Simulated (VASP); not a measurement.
# SiO2 (P3_221) in VASP: electric field gradients with PBE

Aim: the electric field gradients of SiO2 with PBE.

All numbers are computed with VASP 6.6.1; they aren't measurements. Logs are shortened: lines on timing, memory, paths and dates and some standing lists are left out, and cuts for length are marked.

## 1. The cell of the first run

It takes space group P3_221 (No. 154, trigonal). Conventional cell: a = 4.916 Å, b = 4.916 Å, c = 5.408 Å, α = 90.00°, β = 90.00°, γ = 120.00°. Si (site symmetry 2) has 4 O at 1.61 Å within 2.1 Å. Within 2.1 Å of O (site symmetry 1) lie 2 Si at 1.61 Å.

## 2. Electric field gradients, PBE

Contents of INCAR:

```
  ALGO = Normal
  EDIFF = 1E-8
  ENCUT = 520
  GGA = PE
  GGA_COMPAT = False
  ISIF = 2
  ISMEAR = -1
  LASPH = True
  LCHARG = False
  LEFG = True
  LREAL = False
  LWAVE = False
  NBANDS = 34
  NELM = 120
  PREC = Accurate
  SIGMA = 0.01
```

Contents of KPOINTS:

```
k-points
0
Gamma
  6 6 5
```

Contents of POSCAR:

```
SiO2
1.0
    4.9163600000      0.0000000000      0.0000000000
   -2.4581800000      4.2576926541      0.0000000000
    0.0000000000      0.0000000000      5.4084000000
Si O
3 6
Direct
    0.4697300000      0.0000000000      0.6666666667
    0.0000000000      0.4697300000      0.3333333333
    0.5302700000      0.5302700000      0.0000000000
    0.4135400000      0.2675800000      0.7855800000
    0.7324200000      0.1459600000      0.4522466667
    0.8540400000      0.5864600000      0.1189133333
    0.2675800000      0.4135400000      0.2144200000
    0.1459600000      0.7324200000      0.5477533333
    0.5864600000      0.8540400000      0.8810866667
```

Potentials or basis: VASP PAW PBE potentials, release 64 (Si, O).

On the command line:

```bash
$ cat potpaw_PBE.64/Si/POTCAR potpaw_PBE.64/O/POTCAR > POTCAR
$ mpirun -np 1 vasp_std > vasp.out
```

OUTCAR:

```text
EDIFF = 1E-8
   ENCUT = 520
   GGA = PE
   ISIF = 2
   ISMEAR = -1
   LASPH = True
   LREAL = False
   NELM = 120
   PREC = Accurate

 ion  position               nearest neighbor table
   1  0.470  0.000  0.667-   4 1.61   8 1.61   9 1.61   5 1.61   3 3.06   3 3.06   2 3.06   2 3.06

   2  0.000  0.470  0.333-   7 1.61   5 1.61   8 1.61   6 1.61   3 3.06   3 3.06   1 3.06   1 3.06

   3  0.530  0.530  0.000-   9 1.61   6 1.61   4 1.61   7 1.61   1 3.06   1 3.06   2 3.06   2 3.06

   4  0.414  0.268  0.786-   1 1.61   3 1.61
   5  0.732  0.146  0.452-   2 1.61   1 1.61
   6  0.854  0.586  0.119-   3 1.61   2 1.61
   7  0.268  0.414  0.214-   2 1.61   3 1.61
   8  0.146  0.732  0.548-   1 1.61   2 1.61
   9  0.586  0.854  0.881-   3 1.61   1 1.61

  LATTYP: Found a hexagonal cell.
 ALAT       =     4.9163600000
 C/A-ratio  =     1.1000821746

  Lattice vectors:

 A1 = (   4.9163600000,   0.0000000000,   0.0000000000)
 A2 = (  -2.4581800000,   4.2576926541,   0.0000000000)
 A3 = (   0.0000000000,   0.0000000000,   5.4084000000)

Analysis of symmetry for initial positions (statically):
=====================================================================
 Subroutine PRICEL returns:
 Original cell was already a primitive cell.

 Routine SETGRP: Setting up the symmetry group for a
 hexagonal supercell.

 Subroutine GETGRP returns: Found  6 space group operations
 (whereof  2 operations were pure point group operations)
 out of a pool of 24 trial point group operations.

The static configuration has the point symmetry C_2 .
 The point group associated with its full space group is D_3 .

Analysis of symmetry for dynamics (positions and initial velocities):
=====================================================================
 Subroutine PRICEL returns:
 Original cell was already a primitive cell.

 Routine SETGRP: Setting up the symmetry group for a
 hexagonal supercell.

 Subroutine GETGRP returns: Found  6 space group operations
 (whereof  2 operations were pure point group operations)
 out of a pool of 24 trial point group operations.

The dynamic configuration has the point symmetry C_2 .
 The point group associated with its full space group is D_3 .

 Subroutine INISYM returns: Found  6 space group operations
 (whereof  2 operations are pure point group operations),
 and found     1 'primitive' translations

----------------------------------------------------------------------------------------

                                     Primitive cell

  volume of cell :     113.2105

  direct lattice vectors                    reciprocal lattice vectors
     4.916360000  0.000000000  0.000000000     0.203402517  0.117434498  0.000000000
    -2.458180000  4.257692654  0.000000000     0.000000000  0.234868996  0.000000000
     0.000000000  0.000000000  5.408400000     0.000000000  0.000000000  0.184897567

  length of vectors
     4.916360000  4.916360000  5.408400000     0.234868996  0.234868996  0.184897567

  position of ions in fractional coordinates (direct lattice)
     0.469730000  0.000000000  0.666666667
     1.000000000  0.469730000  0.333333333
     0.530270000  0.530270000  0.000000000
     0.413540000  0.267580000  0.785580000
     0.732420000  0.145960000  0.452246667
     0.854040000  0.586460000  0.118913333
     0.267580000  0.413540000  0.214420000
     0.145960000  0.732420000  0.547753333
     0.586460000  0.854040000  0.881086667

  ion indices of the primitive-cell ions
   primitive index   ion index
                 1           1
                 2           2
                 3           3
                 4           4
                 5           5
                 6           6
                 7           7
                 8           8
                 9           9

----------------------------------------------------------------------------------------

 KPOINTS: k-points

Automatic generation of k-mesh.
[... 71 lines left out ...]
   NFREE  =      0    steps in history (QN), initial steepest desc. (CG)
   ISIF   =      2    stress and relaxation
   ISYM   =      2    0-nonsym 1-usesym 2-fastsym
   POTIM  = 0.5000    time-step for ionic-motion
   TEBEG  =    0.0;   TEEND  =   0.0 temperature during run
   PSTRESS=    0.0 pullay stress
   NELECT =      48.0000    total number of electrons
   NUPDOWN=      -1.0000    fix difference up-down
   EMIN   =  10.00;   EMAX   =-10.00  energy-range for DOS
   EFERMI =   0.00;   METHOD = LEGACY
   ISMEAR =    -1;   SIGMA  =   0.01  broadening in eV -4-tet -1-fermi 0-gaus
   EFERMI_NEDOS =   21; number of points for ismear=-14 and -15
   IALGO  =     38    algorithm
   IMIX   =      4    mixing-type and parameters
     AMIX     =   0.40;   BMIX     =  1.00
     AMIX_MAG =   1.60;   BMIX_MAG =  1.00
  volume/ion in A,a.u.               =      12.58        84.89
  Fermi-wavevector in a.u.,A,eV,Ry     =   1.229871  2.324120 20.579945  1.512583
  Thomas-Fermi vector in A             =   2.364742
   LORBIT       =      0    0 simple, 1 ext, 2 COOP (PROOUT), +10 PAW based schemes
   GGA     = PE    functional components
   LHFCALC =     F    Hartree Fock is set to
   AEXX    =    0.0000 exact exchange contribution
   IVDW    =     0    specifies the selected vdW correction
   LEPSILON=     F    determine dielectric tensor
   LRPA    =     F    only Hartree local field effects (RPA)
 non-spin polarized calculation
  energy-cutoff  :      520.00
  volume of cell :      113.21
 maximum number of plane-waves:      3072
 NGX is ok and might be reduce to    40
   NGX = 19   NGY = 19   NGZ = 21

 number of electron      48.0000001 magnetization

 Free energy of the ion-electron system (eV)
  ---------------------------------------------------
  ext. energy  EPLUGINS =         0.00000000
  ---------------------------------------------------
  free energy    TOTEN  =       -71.03398561 eV

  energy without entropy =      -71.03398561  energy(sigma->0) =      -71.03398561

 E-fermi :   1.2861     XC(G=0):  -9.2019

 val. band max:        1.0897841443   @ k =   0.3333   0.3333   0.0000
 cond. band min:       7.0801015720   @ k =   0.0000   0.0000   0.0000
 fundamental gap:      5.9903174277
 Fermi energy:         1.2861037030

 k-point     1 :       0.0000    0.0000    0.0000
  band No.  band energies     occupation
      1     -18.3528      2.00000
      2     -16.8242      2.00000
      3     -16.8242      2.00000
      4     -16.1816      2.00000
      5     -16.1481      2.00000
      6     -16.1481      2.00000
[... 877 lines left out ...]
     33      13.0271      0.00000
     34      13.3037      0.00000

 [... further k-points ...]
[... 5 lines left out ...]
  --------------------------------------------------------------------------------------
  -------------------------------------------------------------------------------------
  Total        5.0090489      5.0090489      5.0004153      0.0000000      0.0000000     -0.0000000
  in kB       70.8890348     70.8890348     70.7668501      0.0000000      0.0000000     -0.0000000
  external PRESSURE =      70.8483065 kB  Pullay stress =       0.0000000 kB

 VOLUME and BASIS-vectors are now :
 -----------------------------------------------------------------------------
  energy-cutoff  :      520.00
  volume of cell :      113.21
      direct lattice vectors                 reciprocal lattice vectors
     4.916360000  0.000000000  0.000000000     0.203402517  0.117434498  0.000000000
    -2.458180000  4.257692654  0.000000000     0.000000000  0.234868996  0.000000000
     0.000000000  0.000000000  5.408400000     0.000000000  0.000000000  0.184897567

 POSITION                                       TOTAL-FORCE (eV/Angst)
 -----------------------------------------------------------------------------------
      2.30936      0.00000      3.60560         0.038663     -0.000000      0.000000
     -1.15468      1.99997      1.80280        -0.019331      0.033483     -0.000000
      1.30350      2.25773      0.00000        -0.019331     -0.033483      0.000000
      1.37535      1.13927      4.24873        -0.324826      0.024788     -0.142822
      3.24204      0.62145      2.44593         0.140946     -0.293702     -0.142822
      2.75714      2.49697      0.64313         0.183880      0.268914     -0.142822
      0.29896      1.76073      1.15967         0.183880     -0.268914      0.142822
     -1.08283      3.11842      2.96247        -0.324826     -0.024788      0.142822
      0.78386      3.63624      4.76527         0.140946      0.293702      0.142822
 -----------------------------------------------------------------------------------
    total drift:                                0.000000      0.000001      0.000000

  FREE ENERGIE OF THE ION-ELECTRON SYSTEM (eV)
  ---------------------------------------------------
  free  energy   TOTEN  =       -71.0339856121 eV

  energy  without entropy=      -71.0339856121  energy(sigma->0) =      -71.03398561

 Electric field gradients (V/A^2)
---------------------------------------------------------------------
 ion       V_xx      V_yy      V_zz      V_xy      V_xz      V_yz
---------------------------------------------------------------------
   1       8.028    -6.341    -1.687     0.000     0.000    -1.836
   2      -2.749     4.436    -1.687    -6.222     1.590     0.918
   3      -2.749     4.436    -1.687     6.222    -1.590     0.918
   4     -23.929    22.932     0.997   -34.247   -19.452    60.709
   5     -18.445    17.447     0.998    37.416   -42.850   -47.200
   6      40.873   -41.874     1.001    -3.165    62.302   -13.509
   7      40.875   -41.872     0.997     3.168   -62.302   -13.509
   8     -23.929    22.931     0.998    34.249    19.452    60.710
   9     -18.446    17.445     1.001   -37.413    42.850   -47.200
---------------------------------------------------------------------

 Electric field gradients after diagonalization (V/A^2)
 (convention: |V_zz| > |V_xx| > |V_yy|)
----------------------------------------------------------------------
 ion       V_xx      V_yy      V_zz     asymmetry (V_yy - V_xx)/ V_zz
----------------------------------------------------------------------
   1      -6.978    -1.050     8.028       0.738
   2      -6.978    -1.050     8.028       0.738
   3      -6.978    -1.050     8.028       0.738
   4     -52.663   -34.550    87.213       0.208
   5     -52.664   -34.550    87.214       0.208
   6     -52.664   -34.549    87.212       0.208
   7     -52.663   -34.550    87.213       0.208
   8     -52.664   -34.550    87.214       0.208
   9     -52.664   -34.549    87.212       0.208
----------------------------------------------------------------------

           NMR quadrupolar parameters

 Cq : quadrupolar parameter    Cq=e*Q*V_zz/h
 eta: asymmetry parameters     (V_yy - V_xx)/ V_zz
 Q  : nuclear electric quadrupole moment in mb (millibarn)
----------------------------------------------------------------------
 ion       Cq(MHz)       eta       Q (mb)
----------------------------------------------------------------------
   1       0.019       0.738       1.000
   2       0.019       0.738       1.000
   3       0.019       0.738       1.000
   4       0.211       0.208       1.000
   5       0.211       0.208       1.000
   6       0.211       0.208       1.000
   7       0.211       0.208       1.000
   8       0.211       0.208       1.000
   9       0.211       0.208       1.000
----------------------------------------------------------------------
```

Run time: 2.1 min. Hardware: 1 thread of Intel Xeon 8481C, shared host; peak memory 0.26 GiB.

Results:

| Property | Result |
| --- | --- |
| Free energy | -71.0340 eV |
| Pressure | 7.1 GPa |
| Largest force | 0.356 eV/Å |
| Band gap on the k mesh | 5.99 eV (least direct gap 6.31 eV) |
| Largest electric field gradient by atom | Si +8.0; O +87.2 V/Å² |

Forces in eV/Å, atoms in the order of the input:
```
Si   0.039  0.000  0.000
Si  -0.019  0.033  0.000
Si  -0.019 -0.033  0.000
O   -0.325  0.025 -0.143
O    0.141 -0.294 -0.143
O    0.184  0.269 -0.143
O    0.184 -0.269  0.143
O   -0.325 -0.025  0.143
O    0.141  0.294  0.143
```

Electric field gradients, principal values (V/Å²):
| atom | least | middle | greatest (by size) |
| --- | --- | --- | --- |
| 1 Si | -1.050 | -6.978 | 8.028 |
| 2 Si | -1.050 | -6.978 | 8.028 |
| 3 Si | -1.050 | -6.978 | 8.028 |
| 4 O | -34.550 | -52.663 | 87.213 |
| 5 O | -34.550 | -52.664 | 87.214 |
| 6 O | -34.549 | -52.664 | 87.212 |
| 7 O | -34.550 | -52.663 | 87.213 |
| 8 O | -34.550 | -52.664 | 87.214 |
| 9 O | -34.549 | -52.664 | 87.212 |

Caveat: the cell stands under pressure; without QUAD_EFG the Cq values of the log hold for a quadrupole moment of 1 mb, not for the nuclei. A k mesh can miss the band edges.
